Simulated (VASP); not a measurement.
# Al6O in VASP: further runs

Al6O is run at these levels: PBE; tasks: single point.

Everything below comes from runs of VASP 6.6.1. Logs are shortened: lines on timing, memory, paths and dates and some standing lists are left out, and cuts for length are marked.

### 1 The cell of the first run

The structure is trigonal, space group R-3m (No. 166). Conventional cell: a = 7.757 Å, b = 7.757 Å, c = 8.131 Å, α = 90.00°, β = 90.00°, γ = 120.00°. Within 3.3 Å of Al (site symmetry 2) lie 5 Al at 2.50 to 2.75 Å and 1 O at 2.50 Å. Within 3.3 Å of O (site symmetry -3m) lie 6 Al at 2.50 Å.

The cell was generated, and may not be a known phase.

### 2 Single point, PBE

Contents of INCAR:

```
  PREC = Accurate
  ENCUT = 600
  EDIFF = 1E-6
  ISMEAR = 0
  SIGMA = 0.2
  LREAL = F
  LASPH = T
  NELM = 120
  ALGO = Normal
  ISIF = 2
  LWAVE = F
  LCHARG = F
  GGA = PE
  NBANDS = 21
  GGA_COMPAT = F
```

Contents of KPOINTS:

```
Automatic mesh
0
Gamma
  4 4 4
```

Contents of POSCAR:

```
Al6O
1.0
    3.8787143760      2.2393767891      2.7102205710
   -3.8787143760      2.2393767891      2.7102205710
    0.0000000000     -4.4787535781      2.7102205710
Al O
6 1
Direct
    0.8225088252      0.1774911748      0.5000000000
    0.5000000000      0.8225088252      0.1774911748
    0.1774911748      0.5000000000      0.8225088252
    0.1774911748      0.8225088252      0.5000000000
    0.5000000000      0.1774911748      0.8225088252
    0.8225088252      0.5000000000      0.1774911748
    0.5000000000      0.5000000000      0.5000000000
```

Potentials or basis: VASP PAW PBE potentials, release 64 (Al, O).

On the command line:

```bash
cat potpaw_PBE.64/Al/POTCAR potpaw_PBE.64/O/POTCAR > POTCAR
mpirun -np 1 vasp_std > vasp.out
```

OUTCAR:

```text
PREC = Accurate
   ENCUT = 600
   EDIFF = 1E-6
   ISMEAR = 0
   LREAL = F
   LASPH = T
   NELM = 120
   ISIF = 2
   GGA = PE

 ion  position               nearest neighbor table
   1  0.823  0.177  0.500-   5 2.50   6 2.50   7 2.50   3 2.71   2 2.71   4 2.75
   2  0.500  0.823  0.177-   4 2.50   7 2.50   6 2.50   3 2.71   1 2.71   5 2.75
   3  0.177  0.500  0.823-   4 2.50   7 2.50   5 2.50   2 2.71   1 2.71   6 2.75
   4  0.177  0.823  0.500-   2 2.50   3 2.50   7 2.50   6 2.71   5 2.71   1 2.75
   5  0.500  0.177  0.823-   1 2.50   7 2.50   3 2.50   6 2.71   4 2.71   2 2.75
   6  0.823  0.500  0.177-   1 2.50   7 2.50   2 2.50   5 2.71   4 2.71   3 2.75
   7  0.500  0.500  0.500-   2 2.50   3 2.50   5 2.50   6 2.50   1 2.50   4 2.50

  LATTYP: Found a trigonal (rhomboedric) cell.
 ALAT       =     5.2349335390
 COS(alpha) =    -0.0979517381

  Lattice vectors:

 A1 = (   3.8787143760,   2.2393767891,   2.7102205710)
 A2 = (  -3.8787143760,   2.2393767891,   2.7102205710)
 A3 = (   0.0000000000,  -4.4787535781,   2.7102205710)

Analysis of symmetry for initial positions (statically):
=====================================================================
 Subroutine PRICEL returns:
 Original cell was already a primitive cell.

 Routine SETGRP: Setting up the symmetry group for a
 trigonal (rhombohedral) supercell.

 Subroutine GETGRP returns: Found 12 space group operations
 (whereof 12 operations were pure point group operations)
 out of a pool of 12 trial point group operations.

The static configuration has the point symmetry D_3d.

Analysis of symmetry for dynamics (positions and initial velocities):
=====================================================================
 Subroutine PRICEL returns:
 Original cell was already a primitive cell.

 Routine SETGRP: Setting up the symmetry group for a
 trigonal (rhombohedral) supercell.

 Subroutine GETGRP returns: Found 12 space group operations
 (whereof 12 operations were pure point group operations)
 out of a pool of 12 trial point group operations.

The dynamic configuration has the point symmetry D_3d.

 Subroutine INISYM returns: Found 12 space group operations
 (whereof 12 operations are pure point group operations),
 and found     1 'primitive' translations

----------------------------------------------------------------------------------------

                                     Primitive cell

  volume of cell :     141.2443

[... 91 lines left out ...]
   NFREE  =      0    steps in history (QN), initial steepest desc. (CG)
   ISIF   =      2    stress and relaxation
   ISYM   =      2    0-nonsym 1-usesym 2-fastsym
   POTIM  = 0.5000    time-step for ionic-motion
   TEBEG  =    0.0;   TEEND  =   0.0 temperature during run
   PSTRESS=    0.0 pullay stress
   NELECT =      24.0000    total number of electrons
   NUPDOWN=      -1.0000    fix difference up-down
   EMIN   =  10.00;   EMAX   =-10.00  energy-range for DOS
   EFERMI =   0.00;   METHOD = LEGACY
   ISMEAR =     0;   SIGMA  =   0.20  broadening in eV -4-tet -1-fermi 0-gaus
   EFERMI_NEDOS =   21; number of points for ismear=-14 and -15
   IALGO  =     38    algorithm
   IMIX   =      4    mixing-type and parameters
     AMIX     =   0.40;   BMIX     =  1.00
     AMIX_MAG =   1.60;   BMIX_MAG =  1.00
  volume/ion in A,a.u.               =      20.18       136.17
  Fermi-wavevector in a.u.,A,eV,Ry     =   0.906752  1.713512 11.186687  0.822198
  Thomas-Fermi vector in A             =   2.030477
   LORBIT       =      0    0 simple, 1 ext, 2 COOP (PROOUT), +10 PAW based schemes
   GGA     = PE    functional components
   LHFCALC =     F    Hartree Fock is set to
   AEXX    =    0.0000 exact exchange contribution
   IVDW    =     0    specifies the selected vdW correction
   LEPSILON=     F    determine dielectric tensor
   LRPA    =     F    only Hartree local field effects (RPA)
 non-spin polarized calculation
 Gauss-broadening in eV      SIGMA  =   0.20
  energy-cutoff  :      600.00
  volume of cell :      141.24
 maximum number of plane-waves:      4739
 NGX is ok and might be reduce to    42

 number of electron      23.9999994 magnetization

 Free energy of the ion-electron system (eV)
  ---------------------------------------------------
  ext. energy  EPLUGINS =         0.00000000
  ---------------------------------------------------
  free energy    TOTEN  =       -25.61577548 eV

  energy without entropy =      -25.54683175  energy(sigma->0) =      -25.58130362

 E-fermi :   4.4475     XC(G=0):  -8.9961

 val. band max:        4.4143641968   @ k =   0.5000   0.0000  -0.0000
 cond. band min:       4.4856410788   @ k =   0.5000   0.2500   0.2500
 fundamental gap:      0.0712768820
 Fermi energy:         4.4475280169

 k-point     1 :       0.0000    0.0000    0.0000
  band No.  band energies     occupation
      1     -12.5274      2.00000
      2      -3.9921      2.00000
      3      -0.9987      2.00000
      4      -0.9987      2.00000
      5       0.2226      2.00000
      6       0.2226      2.00000
[... 301 lines left out ...]
     20       9.5838      0.00000
     21       9.9752      0.00000

------------------------ aborting loop because EDIFF is reached ----------------------------------------

  FORCE on cell =-STRESS in cart. coord.  units (eV):
  Direction    XX          YY          ZZ          XY          YZ          ZX
  --------------------------------------------------------------------------------------
  -------------------------------------------------------------------------------------
  Total        0.4265970      0.4265970      0.0910088      0.0000000      0.0000000      0.0000000
  in kB        4.8390206      4.8390206      1.0323414      0.0000000      0.0000000      0.0000000
  external PRESSURE =       3.5701275 kB  Pullay stress =       0.0000000 kB

 VOLUME and BASIS-vectors are now :
 -----------------------------------------------------------------------------
  energy-cutoff  :      600.00
  volume of cell :      141.24
      direct lattice vectors                 reciprocal lattice vectors
     3.878714376  2.239376789  2.710220571     0.128908693  0.074425468  0.122991220
    -3.878714376  2.239376789  2.710220571    -0.128908693  0.074425468  0.122991220
     0.000000000 -4.478753578  2.710220571     0.000000000 -0.148850937  0.122991220

 POSITION                                       TOTAL-FORCE (eV/Angst)
 -----------------------------------------------------------------------------------
      2.50184      0.00000      4.06533        -0.070968     -0.000000      0.000000
     -1.25092      2.16666      4.06533         0.035484     -0.061460     -0.000000
     -1.25092     -2.16666      4.06533         0.035484      0.061460     -0.000000
     -2.50184      0.00000      4.06533         0.070968     -0.000000     -0.000000
      1.25092     -2.16666      4.06533        -0.035484      0.061460     -0.000000
      1.25092      2.16666      4.06533        -0.035484     -0.061460     -0.000000
      0.00000      0.00000      4.06533         0.000000      0.000000     -0.000000
 -----------------------------------------------------------------------------------
    total drift:                                0.000000      0.000000     -0.000000

  FREE ENERGIE OF THE ION-ELECTRON SYSTEM (eV)
  ---------------------------------------------------
  free  energy   TOTEN  =       -25.6157754815 eV

  energy  without entropy=      -25.5468317535  energy(sigma->0) =      -25.58130362
```

OSZICAR:

```text
N       E                     dE             d eps       ncg     rms          rms(c)
DAV:   1     0.643133301290E+02    0.64313E+02   -0.95996E+03   546   0.102E+03
DAV:   2    -0.187328784170E+02   -0.83046E+02   -0.78707E+02   716   0.146E+02
DAV:   3    -0.272246203298E+02   -0.84917E+01   -0.83311E+01   690   0.459E+01
DAV:   4    -0.273793375537E+02   -0.15472E+00   -0.15457E+00   659   0.695E+00
DAV:   5    -0.273821699059E+02   -0.28324E-02   -0.28322E-02   655   0.103E+00    0.830E+00
DAV:   6    -0.263881083295E+02    0.99406E+00   -0.13292E+01   709   0.266E+01    0.852E+00
DAV:   7    -0.256489783308E+02    0.73913E+00   -0.70417E+00   732   0.113E+01    0.209E+00
DAV:   8    -0.256109209210E+02    0.38057E-01   -0.52323E-01   631   0.413E+00    0.741E-01
DAV:   9    -0.256181543804E+02   -0.72335E-02   -0.10036E-01   665   0.168E+00    0.519E-01
DAV:  10    -0.256161541648E+02    0.20002E-02   -0.36211E-02   755   0.103E+00    0.237E-01
DAV:  11    -0.256159595412E+02    0.19462E-03   -0.90985E-03   741   0.577E-01    0.133E-01
DAV:  12    -0.256157718349E+02    0.18771E-03   -0.14506E-03   624   0.220E-01    0.616E-02
DAV:  13    -0.256157761749E+02   -0.43400E-05   -0.66111E-04   660   0.139E-01    0.176E-02
DAV:  14    -0.256157755998E+02    0.57505E-06   -0.44324E-05   669   0.395E-02    0.776E-03
DAV:  15    -0.256157756784E+02   -0.78597E-07   -0.11772E-05   685   0.183E-02    0.450E-03
DAV:  16    -0.256157754815E+02    0.19693E-06   -0.63466E-07   348   0.537E-03
   1 F= -.25615775E+02 E0= -.25581304E+02  d E =-.689437E-01
```

stdout:

```text
POSCAR found type information on POSCAR AlO
 POSCAR found :  2 types and       7 ions
 scaLAPACK will be used
 LDA part: xc-table for (Slater+PW92), standard interpolation
 POSCAR, INCAR and KPOINTS ok, starting setup
 FFT: planning ... GRIDC
 FFT: planning ... GRID_SOFT
 FFT: planning ... GRID
 WAVECAR not read
 entering main loop
```

Run time: 49 s. Hardware: 1 thread of Intel Xeon (Emerald Rapids), shared host; peak memory 0.26 GiB.

What came out:

```yaml
Free_energy: -25.6158 eV
Pressure: 0.4 GPa
Largest_force: 0.071 eV/Å
Band_gap_on_the_k_mesh: zero (bands 12 and 13 overlap by 0.83 eV)
```

Forces in eV/Å, atoms in the order of the input:
```
Al  -0.071  0.000  0.000
Al   0.035 -0.061  0.000
Al   0.035  0.061  0.000
Al   0.071  0.000  0.000
Al  -0.035  0.061  0.000
Al  -0.035 -0.061  0.000
O    0.000  0.000  0.000
```

Stress tensor (GPa, compression positive):
```
0.48 0.00 0.00
0.00 0.48 0.00
0.00 0.00 0.10
```

Levels at points of the mesh, in eV from the Fermi level:
```
           k point  band 8  band 9  band 10  band 11  band 12  band 13  band 14  band 15  band 16  band 17
(0.00, 0.00, 0.00)   -1.97   -1.97    -0.81    -0.81    -0.32    -0.32    -0.19     1.85     1.85     2.06
(0.50, 0.00, 0.00)   -2.17   -2.12    -1.58    -0.93    -0.58    -0.51    -0.03     2.57     2.70     3.31
(0.50, 0.50, 0.00)   -2.13   -1.91    -0.91    -0.88     0.12     0.55     0.60     1.28     1.88     3.02
(0.50, 0.50, 0.50)   -2.81   -1.85    -1.85    -1.35    -0.71     2.50     2.50     2.92     4.55     4.55
```

(Part 1 of 2 ends here.)

The gap in the log of VASP goes by the Fermi energy; the results here count the filled bands.